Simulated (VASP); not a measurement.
# PtSe2 in VASP: further runs, part 2 of 2

VASP 6.6.1.

## 3. Single point, PBE+D3(BJ) (atoms displaced along a vibrational mode)

The input, INCAR:

```
PREC = Accurate
ENCUT = 500
EDIFF = 1E-6
ISMEAR = 0
SIGMA = 0.15
LREAL = False
LASPH = True
NELM = 120
ALGO = Normal
ISIF = 2
LWAVE = False
LCHARG = False
GGA = PE
IVDW = 12
NBANDS = 31
GGA_COMPAT = False
```

The input, KPOINTS:

```
regular mesh
0
Gamma
  10 8 6
```

The input, POSCAR:

```
PtSe2
1.0
   -3.7715031148      0.0000000000      0.0000000000
    0.0000000000      0.0000000000     -4.8219239346
    0.0000000000     -6.5324350157      0.0000000000
Pt Se
2 4
Direct
    0.0070195499      0.0000000000      0.0000000000
    0.5070195499      0.0000000000      0.5000000000
    0.4913297168      0.7344788903      0.1666666667
   -0.0086702832      0.7344788903      0.6666666667
   -0.0086702832      0.2655211097      0.3333333333
    0.4913297168      0.2655211097      0.8333333333
```

Potentials or basis: VASP PAW PBE potentials, release 64 (Pt, Se).

Command:

```
$ cat potpaw_PBE.64/Pt/POTCAR potpaw_PBE.64/Se/POTCAR > POTCAR
$ mpirun -np 1 vasp_std > vasp.out
```

OUTCAR:

```text
PREC = Accurate
   ENCUT = 500
   EDIFF = 1E-6
   ISMEAR = 0
   LREAL = False
   LASPH = True
   NELM = 120
   ISIF = 2
   GGA = PE
   IVDW = 12
 IVDW          = 12

 ion  position               nearest neighbor table
   1  0.007  0.000  0.000-   3 2.48   6 2.48   5 2.53   4 2.53   3 2.57   6 2.57
   2  0.507  0.000  0.500-   4 2.48   5 2.48   3 2.53   6 2.53   4 2.57   5 2.57
   3  0.491  0.734  0.167-   1 2.48   2 2.53   1 2.57
   4  0.991  0.734  0.667-   2 2.48   1 2.53   2 2.57
   5  0.991  0.266  0.333-   2 2.48   1 2.53   2 2.57
[... 1045 lines left out ...]
  -------------------------------------------------------------------------------------
  Total       0.22753     0.11590     0.11348     0.00000    -0.12075     0.00000
  in kB       3.06862     1.56303     1.53050     0.00000    -1.62851     0.00000
  external pressure =        2.05 kB  Pullay stress =        0.00 kB

 VOLUME and BASIS-vectors are now :
 -----------------------------------------------------------------------------
  energy-cutoff  :      500.00
  volume of cell :      118.80
      direct lattice vectors                 reciprocal lattice vectors
    -3.771503115  0.000000000  0.000000000    -0.265146274  0.000000000  0.000000000
     0.000000000  0.000000000 -4.821923935     0.000000000  0.000000000 -0.207386100
     0.000000000 -6.532435016  0.000000000     0.000000000 -0.153082273  0.000000000

 POSITION                                       TOTAL-FORCE (eV/Angst)
 -----------------------------------------------------------------------------------
     -0.02647      0.00000      0.00000         0.862436      0.000000     -0.000000
     -1.91223     -3.26622      0.00000         0.862436      0.000000     -0.000000
     -1.85305     -1.08874     -3.54160        -0.431218     -0.025429      0.026885
     -3.73880     -4.35496     -3.54160        -0.431218     -0.025429      0.026885
     -3.73880     -2.17748     -1.28032        -0.431218      0.025429     -0.026885
     -1.85305     -5.44370     -1.28032        -0.431218      0.025429     -0.026885
 -----------------------------------------------------------------------------------
    total drift:                               -0.000028      0.000000      0.000000

  FREE ENERGIE OF THE ION-ELECTRON SYSTEM (eV)
  ---------------------------------------------------
  free  energy   TOTEN  =       -31.2905841455 eV

  energy  without entropy=      -31.2734846792  energy(sigma->0) =      -31.28203441
```

OSZICAR:

```text
N       E                     dE             d eps       ncg     rms          rms(c)
DAV:   1     0.240563023322E+03    0.24056E+03   -0.19576E+04  9736   0.123E+03
DAV:   2    -0.152391291679E+02   -0.25580E+03   -0.24444E+03 11640   0.242E+02
DAV:   3    -0.296194652852E+02   -0.14380E+02   -0.14076E+02 11762   0.554E+01
DAV:   4    -0.298028166083E+02   -0.18335E+00   -0.18315E+00 11141   0.693E+00
DAV:   5    -0.298052725287E+02   -0.24559E-02   -0.24554E-02 11820   0.772E-01    0.172E+01
DAV:   6    -0.287954190662E+02    0.10099E+01   -0.83004E+00  9834   0.212E+01    0.112E+01
DAV:   7    -0.283841656472E+02    0.41125E+00   -0.17592E+00  9896   0.106E+01    0.518E+00
DAV:   8    -0.283581283534E+02    0.26037E-01   -0.14303E-01 11275   0.185E+00    0.122E+00
DAV:   9    -0.283495318822E+02    0.85965E-02   -0.23160E-02 10911   0.122E+00    0.264E-01
DAV:  10    -0.283499078330E+02   -0.37595E-03   -0.38443E-03 11464   0.292E-01    0.885E-02
DAV:  11    -0.283499488513E+02   -0.41018E-04   -0.11812E-04 11316   0.698E-02    0.426E-02
DAV:  12    -0.283499437718E+02    0.50795E-05   -0.42316E-05 11289   0.495E-02    0.578E-03
DAV:  13    -0.283499450335E+02   -0.12617E-05   -0.37582E-06 11261   0.110E-02    0.199E-03
DAV:  14    -0.283499451422E+02   -0.10873E-06   -0.26885E-07  7139   0.309E-03
   1 F= -.31290584E+02 E0= -.31282034E+02  d E =-.170995E-01
```

stdout:

```text
POSCAR found type information on POSCAR PtSe
 POSCAR found :  2 types and       6 ions
 scaLAPACK will be used
 LDA part: xc-table for (Slater+PW92), standard interpolation
 POSCAR, INCAR and KPOINTS ok, starting setup
 FFT: planning ... GRIDC
 FFT: planning ... GRID_SOFT
 FFT: planning ... GRID
 WAVECAR not read
 entering main loop
```

Wall time 5.1 min (1 thread of Oxide Virtual Turin-like, shared host); peak memory 0.52 GiB.

Results:

```yaml
Free_energy: -31.2906 eV
Pressure: 0.2 GPa
Largest_force: 0.862 eV/Å
Band_gap_on_the_k_mesh: zero (bands 22 and 23 overlap by 0.61 eV)
Dispersion_energy_per_atom: -0.490 eV
```

Forces in eV/Å, atoms in the order of the input:
```
Pt   0.862  0.000  0.000
Pt   0.862  0.000  0.000
Se  -0.431 -0.025  0.027
Se  -0.431 -0.025  0.027
Se  -0.431  0.025 -0.027
Se  -0.431  0.025 -0.027
```

Stress tensor (GPa, compression positive):
```
 0.31  0.00  0.00
 0.00  0.16 -0.16
 0.00 -0.16  0.15
```

Levels at points of the mesh, in eV from the Fermi level:
```
           k point  band 19  band 20  band 21  band 22  band 23  band 24  band 25  band 26
(0.00, 0.00, 0.00)    -2.46    -0.96    -0.95     0.52     0.71     1.08     1.16     2.49
(0.50, 0.00, 0.00)    -2.60    -2.60    -0.80    -0.80     0.24     0.24     0.83     0.83
(0.00, 0.50, 0.00)    -1.75    -1.67    -1.61    -1.07     0.61     1.47     2.33     2.34
(0.50, 0.50, 0.00)    -2.67    -2.67    -2.09    -2.09     1.70     1.70     2.07     2.07
(0.00, 0.00, 0.50)    -1.88    -1.88    -1.35    -1.35     1.57     1.57     1.81     1.81
(0.50, 0.00, 0.50)    -3.22    -3.22    -2.88    -2.88     0.52     0.52     2.51     2.51
(0.00, 0.50, 0.50)    -1.34    -1.34    -1.26    -1.26     0.72     0.72     0.98     0.98
(0.50, 0.50, 0.50)    -2.54    -2.54    -1.08    -1.08     0.63     0.63     1.49     1.49
```

Caveat: the cell differs from its parent crystal (atoms displaced along a vibrational mode); spin-orbit coupling is left out, which moves the levels of the heavy elements.

## 4. Single point, PBE+D3(BJ) (atoms displaced along several vibrational modes)

The input, INCAR:

```
PREC     = Accurate       # precision mode
ENCUT    = 500            # plane-wave cutoff, eV
EDIFF    = 1E-6           # SCF threshold, eV
ISMEAR   = 0              # smearing method
SIGMA    = 0.15           # smearing width, eV
LREAL    = F              # projectors in reciprocal space
LASPH    = T              # aspherical terms in the spheres
NELM     = 120            # most SCF steps
ALGO     = Normal         # electronic algorithm
ISIF     = 2              # what is computed and relaxed
LWAVE    = F              # write WAVECAR
LCHARG   = F              # write CHGCAR
GGA      = PE             # functional
IVDW     = 12             # dispersion correction
NBANDS   = 31             # bands
GGA_COMPAT= F
```

The input, KPOINTS:

```
Automatic mesh
0
Gamma
  10 8 6
```

The input, POSCAR:

```
PtSe2
1.0
   -3.7715031148      0.0000000000      0.0000000000
    0.0000000000      0.0000000000     -4.8219239346
    0.0000000000     -6.5324350157      0.0000000000
Pt Se
2 4
Direct
    0.0140176332      0.0101153867     -0.0007170130
    0.5140176332     -0.0101153867      0.5007170130
    0.4826859483      0.7384308163      0.1621772743
   -0.0173140517      0.7305269643      0.6711560591
   -0.0173140517      0.2615691837      0.3378227257
    0.4826859483      0.2694730357      0.8288439409
```

Command:

```
$ cat potpaw_PBE.64/Pt/POTCAR potpaw_PBE.64/Se/POTCAR > POTCAR
$ mpirun -np 1 vasp_std > vasp.out
```

It took 7.2 min on 1 thread of Oxide Virtual Turin-like, shared host; peak memory 0.52 GiB.

The run converged. Its results:

```
Free energy                : -31.1139 eV
Pressure                   : 0.9 GPa
Largest force              : 1.753 eV/Å
Band gap on the k mesh     : zero (bands 22 and 23 overlap by 0.52 eV)
Dispersion energy per atom : -0.490 eV
```

Forces in eV/Å, atoms in the order of the input:
```
Pt   1.718 -0.045  0.347
Pt   1.718  0.045 -0.347
Se  -0.838 -0.162  0.151
Se  -0.880  0.001  0.038
Se  -0.838  0.162 -0.151
Se  -0.880 -0.001 -0.038
```

Stress tensor (GPa, compression positive):
```
 1.20  0.00  0.00
 0.00  0.68 -0.65
 0.00 -0.65  0.76
```

Levels at points of the mesh, in eV from the Fermi level:
```csv
k point,band 20,band 21,band 22,band 23,band 24,band 25
"(0.00, 0.00, 0.00)",-0.89,-0.83,0.47,0.61,1.07,1.28
"(0.50, 0.00, 0.00)",-2.46,-0.77,-0.77,0.24,0.24,0.86
"(0.00, 0.50, 0.00)",-1.57,-1.48,-1.05,0.54,1.44,2.28
"(0.50, 0.50, 0.00)",-2.66,-2.06,-2.06,1.73,1.73,2.07
"(0.00, 0.00, 0.50)",-1.77,-1.38,-1.32,1.54,1.58,1.72
"(0.50, 0.00, 0.50)",-3.15,-2.82,-2.82,0.53,0.53,2.50
"(0.00, 0.50, 0.50)",-1.24,-1.19,-1.12,0.56,0.79,0.91
"(0.50, 0.50, 0.50)",-2.44,-1.05,-1.05,0.63,0.63,1.50
```

Caveat: the cell differs from its parent crystal (atoms displaced along several vibrational modes); spin-orbit coupling is left out, which moves the levels of the heavy elements; forces of over 1 eV/Å act on the atoms, so gaps and moduli don't describe the material at rest.

## 5. Summary

| cell | gap on the mesh (eV) | pressure (GPa) | largest force (eV/Å) |
| --- | --- | --- | --- |
| as given, atomic positions A | none | 0.0 | - |
| as given, atomic positions B | none | 0.2 | 0.86 |
| as given, atomic positions C | none | 0.9 | 1.75 |

Alike in all rows: task single point; level PBE+D3(BJ); potentials or basis VASP PAW PBE potentials, release 64 (Pt, Se); no spin polarisation; k mesh 10 × 8 × 6; cutoff (eV) 500; smearing gaussian 0.15 eV.

Caveats: spin-orbit coupling is left out, which moves the levels of the heavy elements; forces of over 1 eV/Å act on the atoms, so gaps and moduli don't describe the material at rest (at least some runs).

Total energies depend on the potentials used, so only differences within one code and one set of settings carry meaning.
